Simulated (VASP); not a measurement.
# Ta in VASP: single point with r2SCAN

Aim: the single point of Ta with r2SCAN.

All numbers are computed with VASP 6.6.1; they aren't measurements. Logs are shortened: lines on timing, memory, paths and dates and some standing lists are left out, and cuts for length are marked.

### Step 1. The cell of the first run

The cell holds a wire or tube with vacuum around it, 4 atoms: a = 22.709 Å, b = 22.709 Å, c = 2.377 Å, α = 90.00°, β = 90.00°, γ = 90.00°.

### Step 2. Single point, r2SCAN

Input file POSCAR:

```
Ta
1.0
   22.7091110000      0.0000000000      0.0000000000
    0.0000000000     22.7091110000      0.0000000000
    0.0000000000      0.0000000000      2.3772800000
Ta
4
Direct
    0.3229925792      0.8152836446     -0.0181474469
    0.6790378337      0.1824407619      0.0458315290
    0.1722581642      0.3228183162      0.0190908414
    0.8195106731      0.6904855842      0.0321752965
```

Input file INCAR.step1:

```
  ALGO = Normal
  EDIFF = 1E-4
  ENCUT = 520
  GGA = PE
  ISMEAR = -1
  LASPH = True
  LCHARG = False
  LREAL = False
  LWAVE = True
  NBANDS = 30
  NELM = 80
  PREC = Accurate
  SIGMA = 0.1
```

Input file INCAR.step2:

```
  ALGO = Normal
  EDIFF = 1E-6
  ENCUT = 520
  ISIF = 2
  ISMEAR = -1
  ISTART = 1
  LASPH = True
  LCHARG = True
  LELF = True
  LMIXTAU = True
  LREAL = False
  LVHAR = True
  LWAVE = False
  METAGGA = R2SCAN
  NBANDS = 30
  NELM = 80
  PREC = Accurate
  SIGMA = 0.1
```

Input file KPOINTS:

```
k-points
0
Gamma
  1 1 7
```

Potentials or basis: VASP PAW PBE potentials, release 64 (Ta_pv).

Command:

```bash
> cat potpaw_PBE.64/Ta_pv/POTCAR > POTCAR
> cp INCAR.step1 INCAR
> mpirun -np 1 vasp_std > vasp.out
> cp INCAR.step2 INCAR
> mpirun -np 1 vasp_std > vasp.out
```

OUTCAR:

```text
EDIFF = 1E-6
   ENCUT = 520
   ISIF = 2
   ISMEAR = -1
   ISTART = 1
   LASPH = True
   LREAL = False
   METAGGA = R2SCAN
   NELM = 80
   PREC = Accurate

 ion  position               nearest neighbor table
   1  0.323  0.815  0.982-
   2  0.679  0.182  0.046-
   3  0.172  0.323  0.019-
   4  0.820  0.690  0.032-

  LATTYP: Found a simple tetragonal cell.
 ALAT       =    22.7091110000
 C/A-ratio  =     0.1046839746

  Lattice vectors:

 A1 = (  22.7091110000,   0.0000000000,   0.0000000000)
 A2 = (   0.0000000000,  22.7091110000,   0.0000000000)
 A3 = (   0.0000000000,   0.0000000000,   2.3772800000)

Analysis of symmetry for initial positions (statically):
=====================================================================
 Subroutine PRICEL returns:
 Original cell was already a primitive cell.

 Routine SETGRP: Setting up the symmetry group for a
 simple tetragonal supercell.

 Subroutine GETGRP returns: Found  1 space group operations
 (whereof  1 operations were pure point group operations)
 out of a pool of 16 trial point group operations.

The static configuration has the point symmetry C_1 .

Analysis of symmetry for dynamics (positions and initial velocities):
=====================================================================
 Subroutine PRICEL returns:
 Original cell was already a primitive cell.

 Routine SETGRP: Setting up the symmetry group for a
 simple tetragonal supercell.

 Subroutine GETGRP returns: Found  1 space group operations
 (whereof  1 operations were pure point group operations)
 out of a pool of 16 trial point group operations.

The dynamic configuration has the point symmetry C_1 .

 Subroutine INISYM returns: Found  1 space group operations
 (whereof  1 operations are pure point group operations),
 and found     1 'primitive' translations

----------------------------------------------------------------------------------------

                                     Primitive cell

  volume of cell :    1225.9721

  direct lattice vectors                    reciprocal lattice vectors
    22.709111000  0.000000000  0.000000000     0.044035189  0.000000000  0.000000000
     0.000000000 22.709111000  0.000000000     0.000000000  0.044035189  0.000000000
[... 62 lines left out ...]
   ISPIN  =      1    spin polarized calculation?
   LNONCOLLINEAR =      F non collinear calculations
   LSORBIT =      F    spin-orbit coupling
   LASPH  =      T    aspherical Exc in radial PAW
   ENCUT  =  520.0 eV  38.22 Ry    6.18 a.u.  42.22 42.22  4.42*2*pi/ulx,y,z
   NELM   =     80;   NELMIN=  2; NELMDL=  0     # of ELM steps
   EDIFF  = 0.1E-05   stopping-criterion for ELM
   LREAL  =      F    real-space projection
   EDIFFG = 0.1E-04   stopping-criterion for IOM
   NSW    =      0    number of steps for IOM
   IBRION =     -1    ionic relax: 0-MD 1-quasi-New 2-CG
   NFREE  =      0    steps in history (QN), initial steepest desc. (CG)
   ISIF   =      2    stress and relaxation
   ISYM   =      2    0-nonsym 1-usesym 2-fastsym
   POTIM  = 0.5000    time-step for ionic-motion
   TEBEG  =    0.0;   TEEND  =   0.0 temperature during run
   PSTRESS=    0.0 pullay stress
   NELECT =      44.0000    total number of electrons
   NUPDOWN=      -1.0000    fix difference up-down
   EMIN   =  10.00;   EMAX   =-10.00  energy-range for DOS
   EFERMI =   0.00;   METHOD = LEGACY
   ISMEAR =    -1;   SIGMA  =   0.10  broadening in eV -4-tet -1-fermi 0-gaus
   EFERMI_NEDOS =   21; number of points for ismear=-14 and -15
   IALGO  =     38    algorithm
   IMIX   =      4    mixing-type and parameters
     AMIX     =   0.40;   BMIX     =  1.00
     AMIX_MAG =   1.60;   BMIX_MAG =  1.00
  volume/ion in A,a.u.               =     306.49      2068.32
  Fermi-wavevector in a.u.,A,eV,Ry     =   0.540006  1.020464  3.967552  0.291607
  Thomas-Fermi vector in A             =   1.566943
   LORBIT       =      0    0 simple, 1 ext, 2 COOP (PROOUT), +10 PAW based schemes
   METAGGA = R2SCAN    functional components
   LHFCALC =     F    Hartree Fock is set to
   AEXX    =    0.0000 exact exchange contribution
   IVDW    =     0    specifies the selected vdW correction
   LEPSILON=     F    determine dielectric tensor
   LRPA    =     F    only Hartree local field effects (RPA)
 non-spin polarized calculation
  energy-cutoff  :      520.00
  volume of cell :     1225.97
 maximum number of plane-waves:     33197
 NGX is ok and might be reduce to   180

 number of electron      44.0000003 magnetization

 Free energy of the ion-electron system (eV)
  ---------------------------------------------------
  ext. energy  EPLUGINS =         0.00000000
  ---------------------------------------------------
  free energy    TOTEN  =      -172.64969828 eV

  energy without entropy =     -172.34462282  energy(sigma->0) =     -172.49716055

 E-fermi :  -3.6869     XC(G=0):  -1.7944

 val. band max:       -3.7880898452   @ k =   0.0000   0.0000   0.0000
 cond. band min:      -3.3955667443   @ k =   0.0000   0.0000   0.1429
 fundamental gap:      0.3925231009
 Fermi energy:        -3.6869492941

 k-point     1 :       0.0000    0.0000    0.0000
  band No.  band energies     occupation
      1     -39.6609      2.00000
      2     -39.6609      2.00000
      3     -39.6609      2.00000
      4     -39.6609      2.00000
      5     -39.6609      2.00000
      6     -39.6609      2.00000
[... 121 lines left out ...]
     29      -1.3127      0.00000
     30      -1.3127      0.00000

------------------------ aborting loop because EDIFF is reached ----------------------------------------

  FORCE on cell =-STRESS in cart. coord.  units (eV):
  Direction    XX          YY          ZZ          XY          YZ          ZX
  --------------------------------------------------------------------------------------
  -------------------------------------------------------------------------------------
  Total       -0.0128398     -0.0133464      4.4021990      0.0000044     -0.0000841     -0.0000112
  in kB       -0.0167798     -0.0174420      5.7530699      0.0000058     -0.0001099     -0.0000146
  external PRESSURE =       1.9062827 kB  Pullay stress =       0.0000000 kB

 VOLUME and BASIS-vectors are now :
 -----------------------------------------------------------------------------
  energy-cutoff  :      520.00
  volume of cell :     1225.97
      direct lattice vectors                 reciprocal lattice vectors
    22.709111000  0.000000000  0.000000000     0.044035189  0.000000000  0.000000000
     0.000000000 22.709111000  0.000000000     0.000000000  0.044035189  0.000000000
     0.000000000  0.000000000  2.377280000     0.000000000  0.000000000  0.420648809

 POSITION                                       TOTAL-FORCE (eV/Angst)
 -----------------------------------------------------------------------------------
      7.33487     18.51437      2.33414        -0.000396     -0.000010      0.000598
     15.42035      4.14307      0.10895        -0.000068      0.000603     -0.000448
      3.91183      7.33092      0.04538         0.000167     -0.000892     -0.000892
     18.61036     15.68031      0.07649         0.000296      0.000299      0.000742
 -----------------------------------------------------------------------------------
    total drift:                               -0.001186      0.000259     -0.000267

  FREE ENERGIE OF THE ION-ELECTRON SYSTEM (eV)
  ---------------------------------------------------
  free  energy   TOTEN  =      -172.6496982836 eV

  energy  without entropy=     -172.3446228197  energy(sigma->0) =     -172.49716055
```

OUTCAR.step1:

```text
EDIFF = 1E-4
   ENCUT = 520
   GGA = PE
   ISMEAR = -1
   LASPH = True
   LREAL = False
[... 337 lines left out ...]
     15.42035      4.14307      0.10895        -0.000199     -0.000238     -0.000132
      3.91183      7.33092      0.04538        -0.000139      0.000203     -0.000443
     18.61036     15.68031      0.07649         0.000118     -0.000167      0.000346
 -----------------------------------------------------------------------------------
    total drift:                                0.000498     -0.000243     -0.000187

  FREE ENERGIE OF THE ION-ELECTRON SYSTEM (eV)
  ---------------------------------------------------
  free  energy   TOTEN  =       -26.7933989902 eV

  energy  without entropy=      -26.4040954082  energy(sigma->0) =      -26.59874720
```

Run time: 18 min. Hardware: 1 thread of Intel Xeon Platinum 8259CL at 2.50GHz (Skylake/Cascade Lake), shared host; peak memory 1.2 GiB.

What came out:

| Item | Value |
| --- | --- |
| Free energy | -172.6497 eV |
| Band gap on the k mesh | zero (bands 22 and 23 overlap by 2.42 eV) |

Levels at points of the mesh, in eV from the Fermi level:
```tsv
k point	band 18	band 19	band 20	band 21	band 22	band 23	band 24	band 25	band 26	band 27
(0.00, 0.00, 0.00)	-1.50	-1.50	-1.50	-0.10	-0.10	-0.10	-0.10	-0.10	-0.10	-0.10
```

Caveat: the k points lie up to 0.38 Å⁻¹ apart, too coarse for converged energies and pressures of a metal; the PAW data sets were made with another functional, which shifts forces and pressure a little; spin-orbit coupling is left out, which moves the levels of the heavy elements.

The gap in the log of VASP goes by the Fermi energy; the results here count the filled bands.